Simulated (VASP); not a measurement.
Write the native input for VASP 6.6.1 that does the following.

- Task: single point
- Functional: LDA
- Potentials or basis: VASP PAW LDA potentials, release 64 (In_d, Au)
- Cutoff: 520 eV
- k mesh: 10 × 10 × 10
- Occupations: fermi-dirac, width 0.05 eV
- Spin: no spin polarisation
- Dipole correction: no
- Further INCAR settings: ALGO = Normal; EDIFF = 1e-06; NBANDS = 26

The structure of In2Au lies in POSCAR:

```
In2Au
1.0
    0.0000000000      3.2510000000      3.2184900000
    3.2510000000      0.0000000000      3.2184900000
    3.2510000000      3.2510000000      0.0000000000
In Au
2 1
Direct
    0.2500000000      0.2500000000      0.2500000000
    0.7500000000      0.7500000000      0.7500000000
    0.0000000000      0.0000000000      0.0000000000
```

This cell differs from its parent crystal: zz strain of -1 %.

One way to write it, as run:

INCAR

```
PREC     = Accurate       # precision mode
ENCUT    = 520            # plane-wave cutoff, eV
EDIFF    = 1E-6           # SCF threshold, eV
ISMEAR   = -1             # smearing method
SIGMA    = 0.05           # smearing width, eV
LREAL    = F              # projectors in reciprocal space
LASPH    = T              # aspherical terms in the spheres
NELM     = 100            # most SCF steps
ALGO     = Normal         # electronic algorithm
ISIF     = 2              # what is computed and relaxed
LWAVE    = F              # write WAVECAR
LCHARG   = T              # write CHGCAR
GGA      = CA             # functional
LELF     = T              # ELF
LVHAR    = T            
NBANDS   = 26             # bands
```

KPOINTS

```
Automatic mesh
0
Gamma
  10 10 10
```

Potentials or basis: VASP PAW LDA potentials, release 64 (In_d, Au).

The run is started by

```sh
$ cat potpaw_LDA.64/In_d/POTCAR potpaw_LDA.64/Au/POTCAR > POTCAR
$ mpirun -np 1 vasp_std > vasp.out
```

Results of the run:

```json
{
 "Pressure": "-0.5 GPa",
 "Band gap on the k mesh": "zero (an odd number of electrons rules out a gap without spin polarisation)"
}
```

Caveat: the cell differs from its parent crystal (zz strain of -1 %); spin-orbit coupling is left out, which moves the levels of the heavy elements.

Run time: 83 s on 1 thread of AMD EPYC 9R45 96-Core Processor (Zen 5) (shared host), peak memory 0.26 GiB.
